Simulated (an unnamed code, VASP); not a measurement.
# Two plane-wave programs on Al

The input POSCAR:

```
Al
1.0
    0.0000000000      2.2719551060      1.6062722599
    2.2719551060      0.0000000000      1.6062722599
    2.2719551060      2.2719551060      0.0000000000
Al
1
Direct
    0.0000000000      0.0000000000      0.0000000000
```

INCAR.step1

```
  PREC = Accurate
  ENCUT = 520
  ISMEAR = 0
  SIGMA = 0.2
  LREAL = False
  LASPH = True
  NELM = 60
  NBANDS = 8
  GGA = PE
  ALGO = Normal
  EDIFF = 1E-4
  LWAVE = True
  LCHARG = False
```

File INCAR.step2:

```
  PREC = Accurate
  ENCUT = 520
  EDIFF = 1E-6
  ISMEAR = 0
  SIGMA = 0.2
  LREAL = False
  LASPH = True
  NELM = 60
  ALGO = Normal
  ISIF = 2
  LWAVE = False
  LCHARG = False
  METAGGA = R2SCAN
  LMIXTAU = True
  NBANDS = 8
  ISTART = 1
```

File KPOINTS:

```
Automatic mesh
0
Gamma
  22 22 22
```

Input for the unnamed code:

```yaml
crystal:
  lattice:
    - [0.0, 2.271955106, 1.6062722599]
    - [2.271955106, 0.0, 1.6062722599]
    - [2.271955106, 2.271955106, 0.0]
  atoms:
    - { symbol: Al, position: [0.0, 0.0, 0.0] }
basis:
  ecutwfc: 500
kpoints:
  mp_grid: { grid: [22, 22, 22] }
hamiltonian:
  xc: r2scan
scf:
  occupations: { method: gaussian, width: 0.2 }
output:
  forces: true
  stress: true
  eigenvalues: true
```

Alike in both runs: task single point; functional r2SCAN; k mesh 22 × 22 × 22; occupations gaussian, width 0.2 eV; no spin polarisation.

```csv
,VASP,unnamed code
version,VASP 6.6.1,unnamed code
potentials or method,"VASP PAW PBE potentials, release 64 (Al)","scalar-relativistic, plane waves, PAW"
plane-wave cutoff (eV),520,500
valence electrons in the cell,3,3
```

VASP gave:

| Quantity | Value |
| --- | --- |
| gap on the k mesh at the Fermi level (eV) | none |
| pressure (GPa) | -2.1 |

Question: What did the unnamed code give for the same quantities?

Answer: gap on the k mesh at the Fermi level (eV): none; pressure (GPa): -1.8.

VASP's potentials were made for PBE, not for r2SCAN. A gap of «none» marks a metal or a gap that the smearing closes.

Time and hardware:

|  | unnamed code | VASP |
| --- | --- | --- |
| wall time | 17 s | not given |
| run on | 1 thread | 1 core |
| processor | Intel Xeon at 2.5 GHz (Skylake/Cascade Lake) | AMD EPYC 9R45 (Zen 5) |
| launch command | `dft run input.yaml --threads 1 --pin off --max-ram 2560MiB --backend cpu --events-out ev --progress --plain --runs-dir out` | `mpirun -np 1 vasp_std > vasp.out` |

Each time is that of a single run on a host shared with other jobs, which can slow it. A run may also have computed things that aren't shown. The unnamed code was a development build. These times show the scale of the cost.
